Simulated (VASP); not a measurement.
Al: single point with LDA

Al, a slab with vacuum:

```xyz
5
Lattice="2.8165 0.0000 0.0000 0.0000 3.9832 0.0000 0.0000 0.0000 21.6331" Properties=species:S:1:pos:R:3 pbc="T T T"
Al    0.0000    0.0000    8.0778
Al    1.4083    1.9916    9.4083
Al    0.0000    0.0000   10.8165
Al    1.4083    1.9916   12.2248
Al    0.0000    0.0000   13.5553
```

- Program: VASP 6.6.1
- Task: single point
- Functional: LDA
- Potentials or basis: VASP PAW LDA potentials, release 64 (Al)
- Cutoff: 400 eV
- k mesh: 14 × 10 × 1
- Occupations: fermi-dirac, width 0.08 eV
- Spin: no spin polarisation

* Largest force: 0.008 eV/Å
* Band gap on the k mesh: zero (an odd number of electrons rules out a gap without spin polarisation)

Forces on the atoms (eV/Å):
```
Al   0.000  0.000 -0.008
Al   0.000  0.000 -0.002
Al   0.000  0.000  0.000
Al   0.000  0.000  0.002
Al   0.000  0.000  0.008
```

Levels at points of the mesh, in eV from the Fermi level:
```tsv
k point	band 4	band 5	band 6	band 7	band 8	band 9	band 10	band 11
(0.00, 0.00, 0.00)	-3.48	-2.59	-1.10	-0.94	-0.76	0.70	1.78	2.10
(0.50, 0.00, 0.00)	-4.40	-2.29	-1.50	0.64	1.45	1.58	1.73	3.08
(0.00, 0.50, 0.00)	-6.51	-4.62	-3.61	-2.07	-0.03	0.89	2.95	3.86
(0.50, 0.50, 0.00)	-3.78	-2.81	-2.77	-2.61	-1.38	-0.75	0.52	0.68
```

It took 3.6 min on 1 thread of Intel(R) Xeon(R) Processor (Emerald Rapids) (shared host), peak memory 0.25 GiB.
